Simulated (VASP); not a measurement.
Zn2CdSe3: single point with PBE

The system is Zn2CdSe3.

```
Zn Cd Se
1.0
     3.89939    0.00000    0.00000
    -1.94969    3.37697    0.00000
     0.00000    0.00000    9.49770
Zn Cd Se
2 1 3
Direct
  0.33333 0.66667 0.66089
  0.66667 0.33333 0.33911
  0.00000 0.00000 0.00000
  0.33333 0.66667 0.18410
  0.00000 0.00000 0.50000
  0.66667 0.33333 0.81590
```

The cell was generated, and may not be a known phase.

- Program: VASP 6.6.1
- Task: single point
- Functional: PBE
- Potentials or basis: VASP PAW PBE potentials, release 64 (Zn, Cd, Se)
- Cutoff: 500 eV
- k mesh: 4 × 4 × 2
- Occupations: gaussian, width 0.15 eV
- Spin: no spin polarisation

```json
{
 "Pressure": "0.1 GPa",
 "Largest force": "0.017 eV/Å",
 "Band gap on the k mesh": "zero (bands 27 and 28 overlap by 0.63 eV)"
}
```

Forces on the atoms (eV/Å):
```
Zn   0.000  0.000 -0.002
Zn   0.000  0.000  0.002
Cd   0.000  0.000  0.000
Se   0.000  0.000  0.017
Se   0.000  0.000  0.000
Se   0.000  0.000 -0.017
```

Levels at points of the mesh, in eV from the Fermi level:
```csv
k point,band 25,band 26,band 27,band 28,band 29,band 30
"(0.00, 0.00, 0.00)",-0.33,-0.25,-0.25,0.37,3.14,3.26
"(0.50, 0.00, 0.00)",-1.36,-0.97,-0.82,-0.70,2.73,2.86
"(0.00, 0.00, 0.50)",-0.45,-0.16,-0.16,2.19,2.42,3.13
"(0.50, 0.00, 0.50)",-1.77,-0.10,-0.09,0.58,0.84,3.14
```

It took 23 s on 1 thread of Intel Xeon 8481C (shared host), peak memory 0.23 GiB.

Caveat: the k points lie up to 0.47 Å⁻¹ apart, too coarse for converged energies and pressures of a metal; semilocal functionals underestimate gaps, and a narrow one can read as zero.
